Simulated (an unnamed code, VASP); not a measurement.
# ZnSe: VASP beside the unnamed code

```
CELL_PARAMETERS angstrom
4.05380 0.00000 0.00000
0.00000 5.73294 0.00000
0.00000 0.00000 30.21520
ATOMIC_POSITIONS crystal
Zn 0.00000 0.06075 0.24789
Zn 0.50000 0.48621 0.29530
Zn 0.00000 0.99140 0.36691
Zn 0.50000 0.48985 0.43245
Zn 0.00000 0.99180 0.50000
Zn 0.50000 0.48985 0.56755
Zn 0.00000 0.99140 0.63309
Zn 0.50000 0.48621 0.70470
Zn 0.00000 0.06075 0.75211
Se 0.50000 0.25861 0.22631
Se 0.00000 0.73816 0.29969
Se 0.50000 0.24314 0.36495
Se 0.00000 0.74019 0.43327
Se 0.50000 0.24159 0.50000
Se 0.00000 0.74019 0.56673
Se 0.50000 0.24314 0.63505
Se 0.00000 0.73816 0.70031
Se 0.50000 0.25861 0.77369
```

Alike in both runs: functional PBE; k mesh 6 × 6 × 1; occupations gaussian, width 0.03 eV; no spin polarisation.

The unnamed code relaxed the structure, and its values are those at the end. VASP's run is a single point on that final structure, the one shown.

|  | VASP | unnamed code |
| --- | --- | --- |
| version | VASP 6.6.1 | unnamed code |
| potentials or method | VASP PAW PBE potentials, release 64 (Zn, Se), cutoff 400 eV | scalar-relativistic, plane waves, PAW |
| valence electrons in the cell | 162 | 252 |

VASP gave:

- gap on the k mesh at the Fermi level (eV): 1.49
- least direct gap on the mesh (eV): 1.49
- rms of the force components (eV/Å): 0.007

Question: Which values does the unnamed code return?

Answer: gap on the k mesh at the Fermi level (eV): 1.48; least direct gap on the mesh (eV): 1.48; rms of the force components (eV/Å): 0.001.

With one functional, cell and mesh, what is left measures potentials, basis and numerics. VASP's potentials hold 162 valence electrons a cell and the unnamed code's 252, so a difference there can come from the potentials and not from the codes. The unnamed code's warnings: xc potential rough in thin density.

Time and hardware:

- unnamed code: 298 s of wall time on 4 threads of an Arm Neoverse V1, started by `dft run input.yaml --threads 4 --pin off --max-ram 12288MiB --backend cpu --events-out ev --progress --plain --runs-dir out`.

Each time is that of a single run on a shared host, so it is rough. The unnamed code's time covers its whole relaxation, of 4 steps. The unnamed code was a development build.
